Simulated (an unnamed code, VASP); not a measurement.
**One calculation of Sr, two programs**

Contents of POSCAR:

```
Sr
1.0
    3.3130313871      0.0000000000      0.0000000000
   -1.6565156936      2.8691693448      0.0000000000
    0.0000000000      0.0000000000     10.8244433130
Sr
4
Direct
    0.0000000000      0.0000000000      0.0000000000
    0.3333333333      0.6666666667      0.2500000000
    0.0000000000      0.0000000000      0.5000000000
    0.6666666667      0.3333333333      0.7500000000
```

Contents of INCAR.step1:

```
ALGO     = Normal         # electronic algorithm
EDIFF    = 1E-4           # SCF threshold, eV
ENCUT    = 520            # plane-wave cutoff, eV
GGA      = PE             # functional
ISMEAR   = 0              # smearing method
LASPH    = T              # aspherical terms in the spheres
LCHARG   = F              # write CHGCAR
LREAL    = F              # projectors in reciprocal space
LWAVE    = T              # write WAVECAR
NBANDS   = 28             # bands
NELM     = 60             # most SCF steps
PREC     = Accurate       # precision mode
SIGMA    = 0.1            # smearing width, eV
```

INCAR.step2

```
ALGO     = Normal         # electronic algorithm
EDIFF    = 1E-7           # SCF threshold, eV
ENCUT    = 520            # plane-wave cutoff, eV
ISIF     = 2              # what is computed and relaxed
ISMEAR   = 0              # smearing method
ISTART   = 1            
LASPH    = T              # aspherical terms in the spheres
LCHARG   = T              # write CHGCAR
LELF     = T              # ELF
LMIXTAU  = T            
LREAL    = F              # projectors in reciprocal space
LVHAR    = T            
LWAVE    = F              # write WAVECAR
METAGGA  = R2SCAN         # meta-GGA
NBANDS   = 28             # bands
NELM     = 60             # most SCF steps
PREC     = Accurate       # precision mode
SIGMA    = 0.1            # smearing width, eV
```

The input KPOINTS:

```
k-points
0
Gamma
  6 6 2
```

Input for the unnamed code:

```yaml
crystal:
  lattice:
    - [3.3130313871, 0.0, 0.0]
    - [-1.6565156936, 2.8691693448, 0.0]
    - [0.0, 0.0, 10.824443313]
  atoms:
    - { symbol: Sr, position: [0.0, 0.0, 0.0] }
    - { symbol: Sr, position: [0.3333333333, 0.6666666667, 0.25] }
    - { symbol: Sr, position: [0.0, 0.0, 0.5] }
    - { symbol: Sr, position: [0.6666666667, 0.3333333333, 0.75] }
basis:
  ecutwfc: 500
kpoints:
  mp_grid: { grid: [6, 6, 2] }
hamiltonian:
  xc: r2scan
scf:
  occupations: { method: gaussian, width: 0.1 }
output:
  forces: true
  stress: true
  eigenvalues: true
```

Alike in both runs: task single point; functional r2SCAN; k mesh 6 × 6 × 2; occupations gaussian, width 0.1 eV; no spin polarisation.

|  | VASP | unnamed code |
| --- | --- | --- |
| version | VASP 6.6.1 | unnamed code |
| potentials or method | VASP PAW PBE potentials, release 64 (Sr_sv) | scalar-relativistic, plane waves, PAW |
| plane-wave cutoff (eV) | 520 | 500 |
| valence electrons in the cell | 40 | 40 |

```csv
,VASP,unnamed code,unnamed code less VASP
gap on the k mesh at the Fermi level (eV),none,none,-
pressure (GPa),27.0,26.8,-0.18
"traceless stress, the component that is largest in VASP (GPa)",0.34,0.34,-0.002
```

VASP's potentials were made for PBE, not for r2SCAN. A gap of «none» marks a metal or a gap that the smearing closes.

The k mesh is coarse, so the values compare programs but aren't converged.

Run times:

|  | unnamed code | VASP |
| --- | --- | --- |
| wall time | 11 s | not given |
| run on | 1 thread | 1 core |
| processor | Intel Xeon at 2.5 GHz (Skylake/Cascade Lake) | AMD EPYC 7571 |
| launch command | `dft run input.yaml --threads 1 --pin off --max-ram 2560MiB --backend cpu --events-out ev --progress --plain --runs-dir out` | `mpirun -np 1 vasp_std > vasp.out` |

Each run was timed once on a host shared with other jobs, which can slow it. A run may also have computed things that aren't shown. The unnamed code was a development build.
